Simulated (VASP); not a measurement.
InSe: single point with PBEsol

Crystal: InSe.

```xyz
4
Lattice="1.9730 1.1391 8.3259 -1.9730 1.1391 8.3259 0.0000 -2.2782 8.3259" Properties=species:S:1:pos:R:3 pbc="T T T"
In    0.0000    0.0000    0.0000
In    0.0000    0.0000    2.7825
Se    0.0000    0.0000   15.3988
Se    0.0000    0.0000   20.6841
```

| Quantity | Value |
| --- | --- |
| Program | VASP 6.6.1 |
| Task | single point |
| Functional | PBEsol |
| Potentials or basis | VASP PAW PBE potentials, release 64 (In_d, Se) |
| Cutoff | 520 eV |
| k mesh | 6 × 6 × 6 |
| Occupations | gaussian, width 0.01 eV |
| Spin | no spin polarisation |

```yaml
Pressure: 2.6 GPa
Largest_force: 0.495 eV/Å
Band_gap_on_the_k_mesh: 0.44 eV
```

Forces in eV/Å, atoms in the order of the input:
```
In   0.000  0.000  0.478
In   0.000  0.000 -0.495
Se   0.000  0.000 -0.419
Se   0.000  0.000  0.436
```

Stress tensor (GPa, compression positive):
```
3.02 0.00 0.00
0.00 3.02 0.00
0.00 0.00 1.67
```

Levels at points of the mesh, in eV from the valence-band top:
```
           k point  band 16  band 17  band 18  band 19  band 20  band 21  band 22  band 23
(0.00, 0.00, 0.00)    -1.36    -1.36    -1.26    -1.26     1.72     2.07     4.40     4.40
(0.50, 0.00, 0.00)    -2.53    -2.47    -2.37    -1.77     1.09     1.98     3.56     3.92
(0.50, 0.50, 0.00)    -2.82    -2.65    -2.17    -1.60     1.13     1.93     3.18     3.49
(0.50, 0.50, 0.50)    -1.44    -1.18    -1.18     0.00     0.44     2.10     4.30     4.30
```

Run time: 10 min on 1 thread of Intel(R) Xeon(R) Platinum 8259CL CPU @ 2.50GHz (Skylake/Cascade Lake), on a shared host, peak memory 0.56 GiB.

Caveat: the PAW data sets were made with another functional, which shifts forces and pressure a little; spin-orbit coupling is left out, which moves the levels of the heavy elements. As with any semilocal functional, this PBEsol gap is likely too small.
